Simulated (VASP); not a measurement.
## PrAlF: single point with PBE

The system is PrAlF.

```xyz
3
Lattice="3.4632 0.0000 0.0000 0.0000 3.4632 0.0000 0.0000 0.0000 6.2726" Properties=species:S:1:pos:R:3 pbc="T T T"
Pr    1.7316    1.7316    0.0000
Al    1.7316    1.7316    3.1363
F     0.0000    0.0000    0.0000
```

The cell was generated, and may not be a known phase.

```yaml
Program: VASP 6.6.1
Task: single point
Functional: PBE
Potentials_or_basis: VASP PAW PBE potentials, release 64 (Pr_3, Al, F), 4f in core
Cutoff: 600 eV
k_mesh: 14 × 14 × 8
Occupations: gaussian, width 0.1 eV
Spin: no spin polarisation
```

The pressure is 0.0 GPa. The band gap on the k mesh is zero (an odd number of electrons rules out a gap without spin polarisation).

Levels at points of the mesh, in eV from the Fermi level:
```csv
k point,band 7,band 8,band 9,band 10,band 11,band 12,band 13,band 14,band 15,band 16
"(0.00, 0.00, 0.00)",-7.45,-7.30,-6.04,-1.58,-0.15,1.40,2.52,2.94,2.94,4.10
"(0.50, 0.00, 0.00)",-8.69,-7.60,-4.18,-1.42,0.33,1.36,1.63,3.51,3.57,5.79
"(0.50, 0.50, 0.00)",-7.16,-7.16,-2.35,-0.12,-0.12,0.29,0.29,2.13,3.14,4.35
"(0.00, 0.00, 0.50)",-7.45,-7.37,-5.33,-2.42,-1.57,1.43,2.63,2.63,4.10,6.29
"(0.50, 0.00, 0.50)",-8.69,-7.63,-3.49,-1.69,-1.04,1.67,2.26,2.92,3.31,5.81
"(0.50, 0.50, 0.50)",-7.16,-7.16,-1.33,-1.08,-1.08,0.09,2.47,2.54,2.54,3.74
```

It took 2.4 min on 1 thread of Intel(R) Xeon(R) Platinum 8375C CPU @ 2.90GHz (Ice Lake), with other jobs on the host, peak memory 0.43 GiB.

Caveat: spin-orbit coupling is left out, which moves the levels of the heavy elements; the 4f electrons are frozen in the core, so they carry no moment and show no levels; an odd number of electrons without spin polarisation forces a metal; a magnetic or distorted state may lie lower; the run has no spin polarisation. Spin polarisation is off, so any magnetic state and its effect on volume and gap are missing.
